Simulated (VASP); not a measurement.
# NbP (Pm) in VASP: single point with PBEsol

Aim: the single point of NbP with PBEsol.

All numbers are computed with VASP 6.6.1; they aren't measurements. Logs are shortened: lines on timing, memory, paths and dates and some standing lists are left out, and cuts for length are marked.

## (1) The cell of the first run

Symmetry: Pm, No. 6, monoclinic system. The conventional cell has a = 3.320 Å, b = 3.320 Å, c = 11.310 Å, α = 90.00°, β = 93.37°, γ = 90.00°. Within 3.4 Å of Nb (site symmetry m) lie 6 P at 2.52 Å and 8 Nb at 3.27 to 3.32 Å. Nb (site symmetry m) has 6 P at 2.52 to 2.60 Å and 7 Nb at 2.99 to 3.32 Å within 3.4 Å. Within 3.4 Å of Nb (site symmetry m) lie 6 P at 2.52 Å and 8 Nb at 3.27 to 3.32 Å. Nb (site symmetry m) has 6 P at 2.52 Å and 7 Nb at 2.99 to 3.32 Å within 3.4 Å. P (site symmetry m) has 6 Nb at 2.52 Å and 7 P at 2.99 to 3.32 Å within 3.4 Å. P (site symmetry m) has 6 Nb at 2.52 Å and 8 P at 3.27 to 3.32 Å within 3.4 Å. Within 3.4 Å of P (site symmetry m) lie 6 Nb at 2.52 Å and 8 P at 3.27 to 3.32 Å. P (site symmetry m) has 6 Nb at 2.52 to 2.60 Å and 7 P at 2.99 to 3.32 Å within 3.4 Å.

## (2) Single point, PBEsol (the part above a cut slid along it)

Contents of INCAR:

```
SYSTEM = NbP
  PREC = Accurate
  ENCUT = 520
  EDIFF = 1E-6
  ISMEAR = 0
  SIGMA = 0.15
  LREAL = .FALSE.
  LASPH = .TRUE.
  NELM = 60
  ALGO = Fast
  ISIF = 2
  LWAVE = .FALSE.
  LCHARG = .FALSE.
  GGA = PS
  NBANDS = 46
```

Contents of KPOINTS:

```
Automatic mesh
0
G
  14 14 4
  0 0 0
```

Contents of POSCAR:

```
NbP
1.0
   -3.3202500371      0.0000000000      0.0000000000
    0.0000000000     -3.3202500371      0.0000000000
   -0.6640500074      0.0000000000     11.2903878865
Nb P
4 4
Direct
   -0.1167774898      0.0000000000      0.5838874488
    0.4832225102      0.5000000000      0.0838874488
    0.4332225102      0.0000000000      0.3338874488
   -0.1667774898      0.5000000000      0.8338874488
    0.9667717748      0.0000000000      0.1661411262
    0.3667717748      0.5000000000      0.6661411262
    0.9167717748      0.5000000000      0.4161411262
    0.3167717748      0.0000000000      0.9161411262
```

Potentials or basis: VASP PAW PBE potentials, release 64 (Nb_sv, P).

Command:

```bash
cat potpaw_PBE.64/Nb_sv/POTCAR potpaw_PBE.64/P/POTCAR > POTCAR
mpirun -np 1 vasp_std > vasp.out
```

OUTCAR:

```text
SYSTEM = NbP
   PREC = Accurate
   ENCUT = 520
   EDIFF = 1E-6
   ISMEAR = 0
   LREAL = .FALSE.
   LASPH = .TRUE.
   NELM = 60
   ISIF = 2
   GGA = PS

 ion  position               nearest neighbor table
   1  0.883  0.000  0.584-   7 2.52   7 2.52   6 2.52   6 2.52   6 2.52   6 2.52
   2  0.483  0.500  0.084-   5 2.52   5 2.52   5 2.52   5 2.52   8 2.60   8 2.60   4 2.99
   3  0.433  0.000  0.334-   5 2.52   5 2.52   7 2.52   7 2.52   7 2.52   7 2.52
   4  0.833  0.500  0.834-   6 2.52   6 2.52   8 2.52   8 2.52   8 2.52   8 2.52   2 2.99
   5  0.967  0.000  0.166-   3 2.52   3 2.52   2 2.52   2 2.52   2 2.52   2 2.52
   6  0.367  0.500  0.666-   4 2.52   4 2.52   1 2.52   1 2.52   1 2.52   1 2.52
   7  0.917  0.500  0.416-   1 2.52   1 2.52   3 2.52   3 2.52   3 2.52   3 2.52
   8  0.317  0.000  0.916-   4 2.52   4 2.52   4 2.52   4 2.52   2 2.60   2 2.60

  LATTYP: Found a simple monoclinic cell.
 ALAT       =     3.3202500371
 B/A-ratio  =     1.0000000000
 C/A-ratio  =     3.4063396200
 COS(beta)  =    -0.0587140515

  Lattice vectors:

 A1 = (  -3.3202500371,   0.0000000000,   0.0000000000)
 A2 = (   0.0000000000,   3.3202500371,   0.0000000000)
 A3 = (   0.6640500074,   0.0000000000, -11.2903878865)

Analysis of symmetry for initial positions (statically):
=====================================================================
 Subroutine PRICEL returns:
 Original cell was already a primitive cell.

 Routine SETGRP: Setting up the symmetry group for a
 simple monoclinic supercell.

 Subroutine GETGRP returns: Found  2 space group operations
 (whereof  2 operations were pure point group operations)
 out of a pool of  4 trial point group operations.

The static configuration has the point symmetry C_1h.

Analysis of symmetry for dynamics (positions and initial velocities):
=====================================================================
 Subroutine PRICEL returns:
 Original cell was already a primitive cell.

 Routine SETGRP: Setting up the symmetry group for a
 simple monoclinic supercell.

 Subroutine GETGRP returns: Found  2 space group operations
 (whereof  2 operations were pure point group operations)
 out of a pool of  4 trial point group operations.

The dynamic configuration has the point symmetry C_1h.

 Subroutine INISYM returns: Found  2 space group operations
 (whereof  2 operations are pure point group operations),
 and found     1 'primitive' translations

----------------------------------------------------------------------------------------

                                     Primitive cell

  volume of cell :     124.4659

  direct lattice vectors                    reciprocal lattice vectors
    -3.320250037  0.000000000  0.000000000    -0.301182137  0.000000000 -0.017714183
     0.000000000 -3.320250037  0.000000000     0.000000000 -0.301182137  0.000000000
    -0.664050007  0.000000000 11.290387886     0.000000000  0.000000000  0.088570916

  length of vectors
     3.320250037  3.320250037 11.309899250     0.301702621  0.301182137  0.088570916

  position of ions in fractional coordinates (direct lattice)
     0.883222510  0.000000000  0.583887449
     0.483222510  0.500000000  0.083887449
     0.433222510  0.000000000  0.333887449
     0.833222510  0.500000000  0.833887449
     0.966771775  0.000000000  0.166141126
     0.366771775  0.500000000  0.666141126
     0.916771775  0.500000000  0.416141126
     0.316771775  0.000000000  0.916141126

  ion indices of the primitive-cell ions
   primitive index   ion index
                 1           1
                 2           2
                 3           3
                 4           4
                 5           5
                 6           6
                 7           7
                 8           8

----------------------------------------------------------------------------------------

 KPOINTS: Automatic mesh

Automatic generation of k-mesh.
 Grid dimensions read from file:
 generate k-points for:   14   14    4

 Generating k-lattice:

  Cartesian coordinates                     Fractional coordinates (reciprocal lattice)
    -0.021513010  0.000000000 -0.001265299     0.071428571  0.000000000  0.000000000
     0.000000000 -0.021513010  0.000000000     0.000000000  0.071428571  0.000000000
     0.000000000  0.000000000  0.022142729     0.000000000  0.000000000  0.250000000

  Length of vectors
     0.021550187  0.021513010  0.022142729

  Shift w.r.t. Gamma in fractional coordinates (k-lattice)
     0.000000000  0.000000000  0.000000000

 Subroutine IBZKPT returns following result:
 ===========================================

 Found    240 irreducible k-points:

 Following reciprocal coordinates:
            Coordinates               Weight
  0.000000  0.000000  0.000000      1.000000
  0.071429  0.000000  0.000000      2.000000
  0.142857  0.000000  0.000000      2.000000
  0.214286  0.000000  0.000000      2.000000
  0.285714  0.000000 -0.000000      2.000000
  0.357143  0.000000  0.000000      2.000000
[... 16 lines left out ...]
  0.428571  0.142857  0.000000      4.000000
  0.500000  0.142857 -0.000000      2.000000
 [... further k-points ...]
   k-points           NKPTS =    240   k-points in BZ     NKDIM =    240   number of bands    NBANDS=     46
   number of dos      NEDOS =    301   number of ions     NIONS =      8
   total plane-waves  NPLWV =  65856
   dimension x,y,z NGX =    28 NGY =   28 NGZ =   84
   dimension x,y,z NGXF=    56 NGYF=   56 NGZF=  168
   ions per type =               4   4
   NGX,Y,Z   is equivalent  to a cutoff of  14.02, 14.02, 12.35 a.u.
   NGXF,Y,Z  is equivalent  to a cutoff of  28.04, 28.04, 24.69 a.u.
 SYSTEM =  NbP
   PREC   = accura    normal or accurate (medium, high low for compatibility)
   ISTART =      0    job   : 0-new  1-cont  2-samecut
   ICHARG =      2    charge: 1-file 2-atom 10-const
   ISPIN  =      1    spin polarized calculation?
   LNONCOLLINEAR =      F non collinear calculations
   LSORBIT =      F    spin-orbit coupling
   LASPH  =      T    aspherical Exc in radial PAW
   ENCUT  =  520.0 eV  38.22 Ry    6.18 a.u.   6.17  6.17 21.03*2*pi/ulx,y,z
   NELM   =     60;   NELMIN=  2; NELMDL= -5     # of ELM steps
   EDIFF  = 0.1E-05   stopping-criterion for ELM
   LREAL  =      F    real-space projection
   EDIFFG = 0.1E-04   stopping-criterion for IOM
   NSW    =      0    number of steps for IOM
   IBRION =     -1    ionic relax: 0-MD 1-quasi-New 2-CG
   NFREE  =      0    steps in history (QN), initial steepest desc. (CG)
   ISIF   =      2    stress and relaxation
   ISYM   =      2    0-nonsym 1-usesym 2-fastsym
   POTIM  = 0.5000    time-step for ionic-motion
   TEBEG  =    0.0;   TEEND  =   0.0 temperature during run
   PSTRESS=    0.0 pullay stress
   NELECT =      72.0000    total number of electrons
   NUPDOWN=      -1.0000    fix difference up-down
   EMIN   =  10.00;   EMAX   =-10.00  energy-range for DOS
   EFERMI =   0.00;   METHOD = LEGACY
   ISMEAR =     0;   SIGMA  =   0.15  broadening in eV -4-tet -1-fermi 0-gaus
   EFERMI_NEDOS =   21; number of points for ismear=-14 and -15
   IALGO  =     68    algorithm
   IMIX   =      4    mixing-type and parameters
     AMIX     =   0.40;   BMIX     =  1.00
     AMIX_MAG =   1.60;   BMIX_MAG =  1.00
  volume/ion in A,a.u.               =      15.56       104.99
  Fermi-wavevector in a.u.,A,eV,Ry     =   1.364066  2.577712 25.316050  1.860677
  Thomas-Fermi vector in A             =   2.490415
   LORBIT       =      0    0 simple, 1 ext, 2 COOP (PROOUT), +10 PAW based schemes
   GGA     = PS    functional components
   LHFCALC =     F    Hartree Fock is set to
   AEXX    =    0.0000 exact exchange contribution
   IVDW    =     0    specifies the selected vdW correction
   LEPSILON=     F    determine dielectric tensor
   LRPA    =     F    only Hartree local field effects (RPA)
 non-spin polarized calculation
 RMM-DIIS sequential band-by-band and
 Gauss-broadening in eV      SIGMA  =   0.15
  energy-cutoff  :      520.00
  volume of cell :      124.47
 maximum number of plane-waves:      3384
 NGX is ok and might be reduce to    28

 number of electron      71.9999996 magnetization

 Free energy of the ion-electron system (eV)
  ---------------------------------------------------
  ext. energy  EPLUGINS =         0.00000000
  ---------------------------------------------------
  free energy    TOTEN  =       -75.22122104 eV

  energy without entropy =      -75.20745199  energy(sigma->0) =      -75.21433652

 E-fermi :  11.0001     XC(G=0): -12.2700

 val. band max:       10.9944940718   @ k =  -0.4286   0.0000   0.2500
 cond. band min:      11.0025200607   @ k =   0.5000   0.5000  -0.0000
 fundamental gap:      0.0080259889
 Fermi energy:        11.0001131574

 k-point     1 :       0.0000    0.0000    0.0000
  band No.  band energies     occupation
      1     -43.8587      2.00000
      2     -43.7664      2.00000
      3     -43.7430      2.00000
      4     -43.6973      2.00000
      5     -20.1701      2.00000
      6     -19.9575      2.00000
[... 38 lines left out ...]
     45      14.3497      0.00000
     46      14.5141      0.00000

 k-point     2 :       0.0714    0.0000    0.0000
  band No.  band energies     occupation
      1     -43.8577      2.00000
      2     -43.7652      2.00000
      3     -43.7422      2.00000
      4     -43.6963      2.00000
      5     -20.1667      2.00000
      6     -19.9642      2.00000
[... 38 lines left out ...]
     45      14.4273      0.00000
     46      14.7565      0.00000

 k-point     3 :       0.1429    0.0000    0.0000
  band No.  band energies     occupation
      1     -43.8549      2.00000
      2     -43.7617      2.00000
      3     -43.7402      2.00000
      4     -43.6936      2.00000
      5     -20.1573      2.00000
      6     -19.9936      2.00000
[... 38 lines left out ...]
     45      14.2967      0.00000
     46      14.8252      0.00000

 k-point     4 :       0.2143    0.0000    0.0000
  band No.  band energies     occupation
      1     -43.8509      2.00000
      2     -43.7565      2.00000
      3     -43.7373      2.00000
      4     -43.6896      2.00000
      5     -20.1462      2.00000
      6     -20.0484      2.00000
[... 920 lines left out ...]
     45      14.2995      0.00000
     46      14.6200      0.00000

 k-point    23 :       0.4286    0.1429    0.0000
  band No.  band energies     occupation
      1     -43.8358      2.00000
      2     -43.7372      2.00000
      3     -43.7266      2.00000
      4     -43.6754      2.00000
      5     -20.2015      2.00000
      6     -20.1798      2.00000
[... 38 lines left out ...]
     45      14.4336      0.00000
     46      14.8650      0.00000

 k-point    24 :       0.5000    0.1429   -0.0000
  band No.  band energies     occupation
      1     -43.8348      2.00000
      2     -43.7356      2.00000
      3     -43.7262      2.00000
      4     -43.6745      2.00000
      5     -20.2156      2.00000
      6     -20.1916      2.00000
[... 38 lines left out ...]
     45      14.6430      0.00000
     46      14.8542      0.00000

 [... further k-points ...]

------------------------ aborting loop because EDIFF is reached ----------------------------------------

  FORCE on cell =-STRESS in cart. coord.  units (eV):
  Direction    XX          YY          ZZ          XY          YZ          ZX
  --------------------------------------------------------------------------------------
  -------------------------------------------------------------------------------------
  Total       -0.6026688     -0.9914704      0.7078142      0.0000000      0.0000000      3.0606972
  in kB       -7.7578043    -12.7626217      9.1112809      0.0000000      0.0000000     39.3985742
  external PRESSURE =      -3.8030484 kB  Pullay stress =       0.0000000 kB

 VOLUME and BASIS-vectors are now :
 -----------------------------------------------------------------------------
  energy-cutoff  :      520.00
  volume of cell :      124.47
      direct lattice vectors                 reciprocal lattice vectors
    -3.320250037  0.000000000  0.000000000    -0.301182137  0.000000000 -0.017714183
     0.000000000 -3.320250037  0.000000000     0.000000000 -0.301182137  0.000000000
    -0.664050007  0.000000000 11.290387886     0.000000000  0.000000000  0.088570916

 POSITION                                       TOTAL-FORCE (eV/Angst)
 -----------------------------------------------------------------------------------
     -3.32025      0.00000      6.59232        -0.094289      0.000000     -0.133557
     -1.66013     -1.66013      0.94712         1.231339      0.000000     -0.123412
     -1.66013      0.00000      3.76972        -0.128039      0.000000     -0.031332
     -3.32025     -1.66013      9.41491        -0.528351      0.000000     -0.265563
     -3.32025      0.00000      1.87580         0.225456      0.000000      0.200166
     -1.66013     -1.66013      7.52099         0.003466      0.000000     -0.025419
     -3.32025     -1.66013      4.69839         0.049098      0.000000      0.056455
     -1.66013      0.00000     10.34359        -0.758681      0.000000      0.322664
 -----------------------------------------------------------------------------------
    total drift:                                0.000101      0.000000     -0.000148

  FREE ENERGIE OF THE ION-ELECTRON SYSTEM (eV)
  ---------------------------------------------------
  free  energy   TOTEN  =       -75.2212210427 eV

  energy  without entropy=      -75.2074519914  energy(sigma->0) =      -75.21433652
```

Wall time 57 min (1 thread of Oxide Virtual Turin-like, shared host); peak memory 0.94 GiB.

What came out:

| Property | Result |
| --- | --- |
| Free energy | -75.2212 eV |
| Pressure | -0.4 GPa |
| Largest force | 1.238 eV/Å |
| Band gap on the k mesh | zero (bands 36 and 37 overlap by 0.12 eV) |

Forces on the atoms (eV/Å):
```
Nb  -0.094  0.000 -0.134
Nb   1.231  0.000 -0.123
Nb  -0.128  0.000 -0.031
Nb  -0.528  0.000 -0.266
P    0.225  0.000  0.200
P    0.003  0.000 -0.025
P    0.049  0.000  0.056
P   -0.759  0.000  0.323
```

Stress tensor (GPa, compression positive):
```
-0.78  0.00  3.94
 0.00 -1.28  0.00
 3.94  0.00  0.91
```

Levels at points of the mesh, in eV from the Fermi level:
```tsv
k point	band 33	band 34	band 35	band 36	band 37	band 38	band 39	band 40
(0.00, 0.00, 0.00)	-1.46	-1.13	-0.62	-0.36	0.82	1.05	1.23	1.53
(0.50, 0.00, 0.00)	-1.53	-1.37	-0.31	-0.28	-0.05	0.03	1.30	1.91
(0.00, 0.50, 0.00)	-1.65	-1.50	-0.39	-0.16	0.23	0.37	1.18	1.47
(0.50, 0.50, 0.00)	-1.02	-0.50	-0.47	0.00	2.76	3.01	3.07	3.11
(0.00, 0.00, 0.50)	-1.07	-1.02	-0.90	-0.48	0.85	0.97	1.31	1.50
(0.50, 0.00, 0.50)	-1.60	-1.32	-0.45	-0.20	-0.03	0.15	1.17	1.66
(0.00, 0.50, 0.50)	-1.79	-1.54	-0.25	-0.18	0.20	0.36	1.09	1.35
(0.50, 0.50, 0.50)	-1.02	-0.48	-0.45	0.02	2.75	3.03	3.05	3.07
```

Caveat: the cell differs from its parent crystal (the part above a cut slid along it); the PAW data sets were made with another functional, which shifts forces and pressure a little.
